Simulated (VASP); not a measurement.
# GaN (P1) in VASP: a series of runs

The runs below take GaN through single point, with LDA.

All numbers are computed with VASP 6.6.1; they aren't measurements. Logs are shortened: lines on timing, memory, paths and dates and some standing lists are left out, and cuts for length are marked.

### Step 1. The cell of the first run

The typed cell holds 8 atoms: a = 4.648 Å, b = 4.551 Å, c = 4.677 Å, α = 91.14°, β = 89.35°, γ = 92.32°.

### Step 2. Single point, LDA (atoms moved at random and the cell strained at random)

Input file INCAR:

```
PREC = Accurate
ENCUT = 520
EDIFF = 1E-7
ISMEAR = 0
SIGMA = 0.05
LREAL = False
LASPH = True
NELM = 80
ALGO = Normal
ISIF = 2
LWAVE = False
LCHARG = False
GGA = CA
NBANDS = 46
LUSENCCL = False
```

Input file KPOINTS:

```
Automatic mesh
0
Gamma
  6 6 6
```

Input file POSCAR:

```
GaN
1.0
    4.6468704961      0.0930015904     -0.0258510721
   -0.0930015904     -4.5503054735      0.0458267243
    0.0258510721      0.0458267243     -4.6762299854
Ga N
4 4
Direct
   -0.0521239554      0.5307159750      0.4973089539
    0.5596683107      0.0097361648      0.5453224158
    0.4571066090      0.5055824467     -0.0444963015
   -0.0238691792     -0.0053560209      0.0483976167
    0.7875782687      0.7136970838      0.7596455294
    0.2597864051      0.1886260462      0.6965970302
    0.2489837216      0.7781067206      0.2782892326
    0.7628698195      0.2788915838      0.2189355229
```

Potentials or basis: VASP PAW LDA potentials, release 64 (Ga_d, N).

Launch:

```
> cat potpaw_LDA.64/Ga_d/POTCAR potpaw_LDA.64/N/POTCAR > POTCAR
> mpirun -np 1 vasp_std > vasp.out
```

OUTCAR:

```text
PREC = Accurate
   ENCUT = 520
   EDIFF = 1E-7
   ISMEAR = 0
   LREAL = False
   LASPH = True
   NELM = 80
   ISIF = 2
   GGA = CA

 ion  position               nearest neighbor table
   1  0.948  0.531  0.497-   5 1.66   8 1.91   7 2.04   2 2.89
   2  0.560  0.010  0.545-   6 1.78   5 2.03   7 2.15   8 2.16   1 2.89
   3  0.457  0.506  0.956-   5 2.00   6 2.06   7 2.18   8 2.19
   4  0.976  0.995  0.048-   8 1.83   7 1.98   5 2.02   6 2.27
   5  0.788  0.714  0.760-   1 1.66   3 2.00   4 2.02   2 2.03
   6  0.260  0.189  0.697-   2 1.78   3 2.06   4 2.27
   7  0.249  0.778  0.278-   4 1.98   1 2.04   2 2.15   3 2.18
   8  0.763  0.279  0.219-   4 1.83   1 1.91   2 2.16   3 2.19

  LATTYP: Found a triclinic cell.
 ALAT       =     4.5514864920
 B/A-ratio  =     1.4000389883
 C/A-ratio  =     1.0274722310
 COS(alpha) =     0.0060386507
 COS(beta)  =     0.0199775990
 COS(gamma) =     0.6847333842

  Lattice vectors:

 A1 = (  -0.0930015904,  -4.5503054735,   0.0458267243)
 A2 = (   4.5538689057,  -4.4573038831,   0.0199756522)
 A3 = (  -0.0258510721,  -0.0458267243,   4.6762299854)

Analysis of symmetry for initial positions (statically):
=====================================================================
 Subroutine PRICEL returns:
 Original cell was already a primitive cell.

 Routine SETGRP: Setting up the symmetry group for a
 triclinic supercell.

 Subroutine GETGRP returns: Found  1 space group operations
 (whereof  1 operations were pure point group operations)
 out of a pool of  2 trial point group operations.

The static configuration has the point symmetry C_1 .

Analysis of symmetry for dynamics (positions and initial velocities):
=====================================================================
 Subroutine PRICEL returns:
 Original cell was already a primitive cell.

 Routine SETGRP: Setting up the symmetry group for a
 triclinic supercell.

 Subroutine GETGRP returns: Found  1 space group operations
 (whereof  1 operations were pure point group operations)
 out of a pool of  2 trial point group operations.

The dynamic configuration has the point symmetry C_1 .

 Subroutine INISYM returns: Found  1 space group operations
 (whereof  1 operations are pure point group operations),
 and found     1 'primitive' translations

----------------------------------------------------------------------------------------

                                     Primitive cell

  volume of cell :      98.8244

  direct lattice vectors                    reciprocal lattice vectors
     4.646870496  0.093001590 -0.025851072     0.215292811 -0.004388717  0.001147170
    -0.093001590 -4.550305473  0.045826724     0.004388717 -0.219876621 -0.002130514
     0.025851072  0.045826724 -4.676229985    -0.001147170 -0.002130514 -0.213874701

  length of vectors
     4.647872952  4.551486492  4.676525980     0.215340594  0.219930735  0.213888389

  position of ions in fractional coordinates (direct lattice)
     0.947876045  0.530715975  0.497308954
     0.559668311  0.009736165  0.545322416
     0.457106609  0.505582447  0.955503699
     0.976130821  0.994643979  0.048397617
     0.787578269  0.713697084  0.759645529
     0.259786405  0.188626046  0.696597030
     0.248983722  0.778106721  0.278289233
     0.762869819  0.278891584  0.218935523

  ion indices of the primitive-cell ions
   primitive index   ion index
                 1           1
                 2           2
                 3           3
                 4           4
                 5           5
                 6           6
                 7           7
                 8           8

----------------------------------------------------------------------------------------

 KPOINTS: Automatic mesh

Automatic generation of k-mesh.
 Grid dimensions read from file:
 generate k-points for:    6    6    6

 Generating k-lattice:

  Cartesian coordinates                     Fractional coordinates (reciprocal lattice)
     0.035882135 -0.000731453  0.000191195     0.166666667 -0.000000000  0.000000000
     0.000731453 -0.036646104 -0.000355086     0.000000000  0.166666667  0.000000000
    -0.000191195 -0.000355086 -0.035645784    -0.000000000  0.000000000  0.166666667

  Length of vectors
     0.035890099  0.036655123  0.035648065

  Shift w.r.t. Gamma in fractional coordinates (k-lattice)
     0.000000000  0.000000000  0.000000000

 Subroutine IBZKPT returns following result:
 ===========================================

 Found    112 irreducible k-points:

 Following reciprocal coordinates:
            Coordinates               Weight
  0.000000  0.000000  0.000000      1.000000
  0.166667  0.000000  0.000000      2.000000
  0.333333  0.000000  0.000000      2.000000
  0.500000  0.000000  0.000000      1.000000
  0.000000  0.166667  0.000000      2.000000
  0.166667  0.166667  0.000000      2.000000
[... 16 lines left out ...]
  0.333333  0.000000  0.166667      2.000000
  0.500000  0.000000  0.166667      2.000000
 [... further k-points ...]
   k-points           NKPTS =    112   k-points in BZ     NKDIM =    112   number of bands    NBANDS=     46
   number of dos      NEDOS =    301   number of ions     NIONS =      8
   total plane-waves  NPLWV =  46656
   dimension x,y,z NGX =    36 NGY =   36 NGZ =   36
   dimension x,y,z NGXF=    72 NGYF=   72 NGZF=   72
   ions per type =               4   4
   NGX,Y,Z   is equivalent  to a cutoff of  12.88, 13.15, 12.80 a.u.
   NGXF,Y,Z  is equivalent  to a cutoff of  25.75, 26.30, 25.60 a.u.
 SYSTEM =  unknown system
   PREC   = accura    normal or accurate (medium, high low for compatibility)
   ISTART =      0    job   : 0-new  1-cont  2-samecut
   ICHARG =      2    charge: 1-file 2-atom 10-const
   ISPIN  =      1    spin polarized calculation?
   LNONCOLLINEAR =      F non collinear calculations
   LSORBIT =      F    spin-orbit coupling
   LASPH  =      T    aspherical Exc in radial PAW
   ENCUT  =  520.0 eV  38.22 Ry    6.18 a.u.   8.64  8.46  8.70*2*pi/ulx,y,z
   NELM   =     80;   NELMIN=  2; NELMDL= -5     # of ELM steps
   EDIFF  = 0.1E-06   stopping-criterion for ELM
   LREAL  =      F    real-space projection
   EDIFFG = 0.1E-05   stopping-criterion for IOM
   NSW    =      0    number of steps for IOM
   IBRION =     -1    ionic relax: 0-MD 1-quasi-New 2-CG
   NFREE  =      0    steps in history (QN), initial steepest desc. (CG)
   ISIF   =      2    stress and relaxation
   ISYM   =      2    0-nonsym 1-usesym 2-fastsym
   POTIM  = 0.5000    time-step for ionic-motion
   TEBEG  =    0.0;   TEEND  =   0.0 temperature during run
   PSTRESS=    0.0 pullay stress
   NELECT =      72.0000    total number of electrons
   NUPDOWN=      -1.0000    fix difference up-down
   EMIN   =  10.00;   EMAX   =-10.00  energy-range for DOS
   EFERMI =   0.00;   METHOD = LEGACY
   ISMEAR =     0;   SIGMA  =   0.05  broadening in eV -4-tet -1-fermi 0-gaus
   EFERMI_NEDOS =   21; number of points for ismear=-14 and -15
   IALGO  =     38    algorithm
   IMIX   =      4    mixing-type and parameters
     AMIX     =   0.40;   BMIX     =  1.00
     AMIX_MAG =   1.60;   BMIX_MAG =  1.00
  volume/ion in A,a.u.               =      12.35        83.36
  Fermi-wavevector in a.u.,A,eV,Ry     =   1.473096  2.783747 29.524795  2.170011
  Thomas-Fermi vector in A             =   2.588030
   LORBIT       =      0    0 simple, 1 ext, 2 COOP (PROOUT), +10 PAW based schemes
   GGA     = CA    functional components
   LHFCALC =     F    Hartree Fock is set to
   AEXX    =    0.0000 exact exchange contribution
   IVDW    =     0    specifies the selected vdW correction
   LEPSILON=     F    determine dielectric tensor
   LRPA    =     F    only Hartree local field effects (RPA)
 non-spin polarized calculation
 Gauss-broadening in eV      SIGMA  =   0.05
  energy-cutoff  :      520.00
  volume of cell :       98.82
 maximum number of plane-waves:      2679
 NGX is ok and might be reduce to    36
   NGX = 17   NGY = 17   NGZ = 17

 number of electron      71.9999993 magnetization

 Free energy of the ion-electron system (eV)
  ---------------------------------------------------
  ext. energy  EPLUGINS =         0.00000000
  ---------------------------------------------------
  free energy    TOTEN  =       -51.31864023 eV

  energy without entropy =      -51.31864023  energy(sigma->0) =      -51.31864023

 E-fermi :   4.8493     XC(G=0): -11.7383

 val. band max:        4.6209247450   @ k =   0.0000   0.0000   0.0000
 cond. band min:       5.0723993014   @ k =   0.0000   0.0000   0.0000
 fundamental gap:      0.4514745565
 Fermi energy:         4.8492692029

 k-point     1 :       0.0000    0.0000    0.0000
  band No.  band energies     occupation
      1     -12.0163      2.00000
      2     -10.7555      2.00000
      3     -10.4730      2.00000
      4     -10.1219      2.00000
      5      -9.5960      2.00000
      6      -9.5580      2.00000
[... 38 lines left out ...]
     45      13.6281      0.00000
     46      13.9368      0.00000

 k-point     2 :       0.1667    0.0000    0.0000
  band No.  band energies     occupation
      1     -11.9874      2.00000
      2     -10.7436      2.00000
      3     -10.4620      2.00000
      4     -10.1062      2.00000
      5      -9.5959      2.00000
      6      -9.5534      2.00000
[... 38 lines left out ...]
     45      13.6323      0.00000
     46      13.9624      0.00000

 k-point     3 :       0.3333    0.0000    0.0000
  band No.  band energies     occupation
      1     -11.9297      2.00000
      2     -10.7191      2.00000
      3     -10.4374      2.00000
      4     -10.0718      2.00000
      5      -9.6007      2.00000
      6      -9.5520      2.00000
[... 1018 lines left out ...]
     45      13.1042      0.00000
     46      13.4201      0.00000

 k-point    24 :       0.5000    0.0000    0.1667
  band No.  band energies     occupation
      1     -11.8787      2.00000
      2     -10.7118      2.00000
      3     -10.4239      2.00000
      4     -10.0572      2.00000
      5      -9.6097      2.00000
      6      -9.5587      2.00000
[... 38 lines left out ...]
     45      12.7241      0.00000
     46      13.2164      0.00000

 [... further k-points ...]
[... 5 lines left out ...]
  --------------------------------------------------------------------------------------
  -------------------------------------------------------------------------------------
  Total       -6.4340128     -3.4066216     -4.8720392      2.1140277      5.0502627      5.7547062
  in kB     -104.3106087    -55.2294163    -78.9873117     34.2734033     81.8767382     93.2974379
  external PRESSURE =     -79.5091122 kB  Pullay stress =       0.0000000 kB

 VOLUME and BASIS-vectors are now :
 -----------------------------------------------------------------------------
  energy-cutoff  :      520.00
  volume of cell :       98.82
      direct lattice vectors                 reciprocal lattice vectors
     4.646870496  0.093001590 -0.025851072     0.215292811 -0.004388717  0.001147170
    -0.093001590 -4.550305473  0.045826724     0.004388717 -0.219876621 -0.002130514
     0.025851072  0.045826724 -4.676229985    -0.001147170 -0.002130514 -0.213874701

 POSITION                                       TOTAL-FORCE (eV/Angst)
 -----------------------------------------------------------------------------------
      4.36816     -2.30398     -2.32571         5.555948      3.518007      4.895535
      2.61390      0.03274     -2.56407        -0.541920      1.042868      2.857490
      2.10180     -2.21426     -4.45680        -0.251951      0.824717     -1.589821
      4.44470     -4.43293     -0.20597         2.881770      0.548971      1.700947
      3.61304     -3.13948     -3.53993        -4.229932     -4.246055     -4.375994
      1.20766     -0.80222     -3.25552        -2.014227     -3.314888     -3.476121
      1.09182     -3.50471     -1.27212         0.326224      1.422269      1.312259
      3.52468     -1.18806     -1.03073        -1.725913      0.204112     -1.324295
 -----------------------------------------------------------------------------------
    total drift:                                0.000614      0.000471      0.001210

  FREE ENERGIE OF THE ION-ELECTRON SYSTEM (eV)
  ---------------------------------------------------
  free  energy   TOTEN  =       -51.3186402254 eV

  energy  without entropy=      -51.3186402254  energy(sigma->0) =      -51.31864023
```

It used 240 s of CPU time on 1 × NVIDIA H100 80GB with 1 thread of AMD EPYC 7R13 Processor (Zen 3), with other jobs on the host.

What came out:

```yaml
Free_energy: -51.3186 eV
Pressure: -8.0 GPa
Largest_force: 8.198 eV/Å
Band_gap_on_the_k_mesh: 0.45 eV, direct
```

Forces in eV/Å, atoms in the order of the input:
```
Ga   5.556  3.518  4.896
Ga  -0.542  1.043  2.857
Ga  -0.252  0.825 -1.590
Ga   2.882  0.549  1.701
N   -4.230 -4.246 -4.376
N   -2.014 -3.315 -3.476
N    0.326  1.422  1.312
N   -1.726  0.204 -1.324
```

Levels at points of the mesh, in eV from the valence-band top:
```
           k point  band 34  band 35  band 36  band 37  band 38  band 39
(0.00, 0.00, 0.00)    -0.79    -0.11     0.00     0.45     1.57     2.09
(0.50, 0.00, 0.00)    -2.08    -0.97    -0.67     2.85     3.45     4.49
(0.00, 0.50, 0.00)    -1.79    -1.40    -1.01     3.21     3.31     4.30
(0.50, 0.50, 0.00)    -1.34    -0.97    -0.40     4.32     4.42     5.08
(0.00, 0.00, 0.50)    -1.58    -1.33    -0.93     2.91     3.08     4.09
(0.50, 0.00, 0.50)    -1.39    -1.12    -0.54     4.14     4.36     5.02
(0.00, 0.50, 0.50)    -1.52    -0.57    -0.24     3.47     3.79     4.74
(0.50, 0.50, 0.50)    -0.75    -0.29    -0.18     2.86     3.12     3.34
```

Caveat: the cell differs from its parent crystal (atoms moved at random and the cell strained at random); forces of over 1 eV/Å act on the atoms, so gaps and moduli don't describe the material at rest.

### Step 3. Single point, LDA (atoms moved at random and the cell strained at random)

Input file INCAR:

```
SYSTEM = GaN
PREC = Accurate
ENCUT = 520
EDIFF = 1E-6
ISMEAR = 0
SIGMA = 0.05
LREAL = .FALSE.
LASPH = .TRUE.
NELM = 60
ALGO = Normal
ISIF = 2
LWAVE = .FALSE.
LCHARG = .TRUE.
LELF = .TRUE.
LVHAR = .TRUE.
NBANDS = 46
LUSENCCL = .FALSE.
```

Input file KPOINTS:

```
Automatic mesh
0
G
  6 6 6
  0 0 0
```

Input file POSCAR:

```
GaN
1.0
    4.8875616795      0.1770183773      0.0469133609
   -0.1770183773     -4.6368526344      0.0073068861
   -0.0469133609      0.0073068861     -4.5323076302
Ga N
4 4
Direct
   -0.0285503852      0.4627104054      0.4788012190
    0.5159010440     -0.0124351355      0.5273079506
    0.5133667808      0.4699746931      0.0062094703
    0.0035291342      0.0017466973     -0.0003750395
    0.7624770782      0.7903386800      0.7556720913
    0.2489118567      0.2265883169      0.7502602945
    0.2379802239      0.7910324489      0.2105140505
    0.7463842673      0.2700438938      0.2716099634
```

Potentials or basis: VASP PAW LDA potentials, release 64 (Ga_d, N).

Launch:

```
> cat potpaw_LDA.64/Ga_d/POTCAR potpaw_LDA.64/N/POTCAR > POTCAR
> mpirun -np 1 vasp_std > vasp.out
```

It used 190 s of CPU time on 1 × NVIDIA H100 80GB with 1 thread of AMD EPYC 7R13 Processor (Zen 3) (shared host).

It converged, with:

| Property | Result |
| --- | --- |
| Free energy | -51.9077 eV |
| Pressure | -10.2 GPa |
| Largest force | 9.011 eV/Å |
| Band gap on the k mesh | 0.42 eV, direct |

Forces on the atoms (eV/Å):
```
Ga   6.049 -5.309 -4.053
Ga  -2.241 -0.259  1.600
Ga  -1.356 -1.985  0.743
Ga   0.204 -0.732 -0.178
N   -1.182  3.097  0.385
N    0.545 -1.663  0.555
N    1.978  2.851 -2.908
N   -3.996  4.001  3.857
```

Stress tensor (GPa, compression positive):
```
-13.17 -11.01  -9.32
-11.01 -10.94   4.16
 -9.32   4.16  -6.53
```

Levels at points of the mesh, in eV from the valence-band top:
```tsv
k point	band 34	band 35	band 36	band 37	band 38	band 39
(0.00, 0.00, 0.00)	-0.79	-0.33	0.00	0.42	1.93	2.88
(0.50, 0.00, 0.00)	-1.74	-0.91	-0.84	2.88	3.39	4.64
(0.00, 0.50, 0.00)	-2.21	-1.45	-0.94	3.26	3.72	4.72
(0.50, 0.50, 0.00)	-1.43	-1.11	-0.87	3.83	4.13	5.02
(0.00, 0.00, 0.50)	-1.84	-1.47	-1.10	3.23	3.44	5.09
(0.50, 0.00, 0.50)	-1.56	-1.35	-0.49	4.21	4.28	4.45
(0.00, 0.50, 0.50)	-1.20	-0.59	-0.34	3.99	4.28	5.05
(0.50, 0.50, 0.50)	-0.73	-0.39	-0.20	2.53	2.89	3.44
```

Caveat: the cell differs from its parent crystal (atoms moved at random and the cell strained at random); forces of over 1 eV/Å act on the atoms, so gaps and moduli don't describe the material at rest.
